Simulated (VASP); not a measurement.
Co: electric field gradients with PBEsol

Crystal: Co.

```
CELL_PARAMETERS angstrom
2.51900 0.00000 0.00000
-1.25950 2.18152 0.00000
0.00000 0.00000 4.05009
ATOMIC_POSITIONS crystal
Co 0.33333 0.66667 0.25000
Co 0.66667 0.33333 0.75000
```

This cell differs from its parent crystal: zz strain of -1 %.

| Item | Value |
| --- | --- |
| Program | VASP 6.6.1 |
| Task | electric field gradients |
| Functional | PBEsol |
| Potentials or basis | VASP PAW PBE potentials, release 64 (Co) |
| Cutoff | 520 eV |
| k mesh | 19 × 19 × 10 |
| Occupations | fermi-dirac, width 0.05 eV |
| Spin | collinear spin, ferromagnetic start |
| Starting moments | [2.0, 2.0] μB |
| Dipole correction | no |
| Further INCAR settings | ALGO = Normal; EDIFF = 1e-08; NBANDS = 20 |

The pressure is -15.0 GPa and the net moment is 3.25 μB per cell. The site moments are Co +1.64 μB, the largest electric field gradient by atom is Co -5.0 V/Å² and the valence electrons inside the program's atomic spheres are Co 8.22.

Stress tensor (GPa, compression positive):
```
-15.33   0.00   0.00
  0.00 -15.33   0.00
  0.00   0.00 -14.34
```

Levels at points of the mesh, in eV from the Fermi level:
Spin up:
| k point | band 9 | band 10 | band 11 | band 12 | band 13 | band 14 |
| --- | --- | --- | --- | --- | --- | --- |
| (0.00, 0.00, 0.00) | -1.92 | -0.83 | -0.83 | -0.05 | 6.20 | 21.63 |
| (0.00, 0.00, 0.50) | -1.14 | -1.14 | -1.14 | -1.14 | 14.84 | 14.84 |
Spin down:
```
           k point  band 3  band 4  band 5  band 6  band 7  band 8  band 9  band 10  band 11  band 12
(0.00, 0.00, 0.00)   -0.90   -0.90   -0.90   -0.54   -0.54   -0.17   -0.17    -0.05     1.03     1.03
(0.00, 0.00, 0.50)   -1.44   -1.44   -0.98   -0.98   -0.98   -0.98    0.71     0.71     0.71     0.71
```

Electric field gradients, principal values (V/Å²):
```tsv
atom	least	middle	greatest (by size)
1 Co	2.481	2.481	-4.962
2 Co	2.481	2.481	-4.962
```

Wall time 7.2 min on 1 thread of Oxide Virtual Turin-like Processor, with other jobs on the host, peak memory 0.22 GiB.

Caveat: the cell differs from its parent crystal (zz strain of -1 %); the cell stands under tension; without QUAD_EFG the Cq values of the log hold for a quadrupole moment of 1 mb, not for the nuclei; the PAW data sets were made with another functional, which shifts forces and pressure a little.
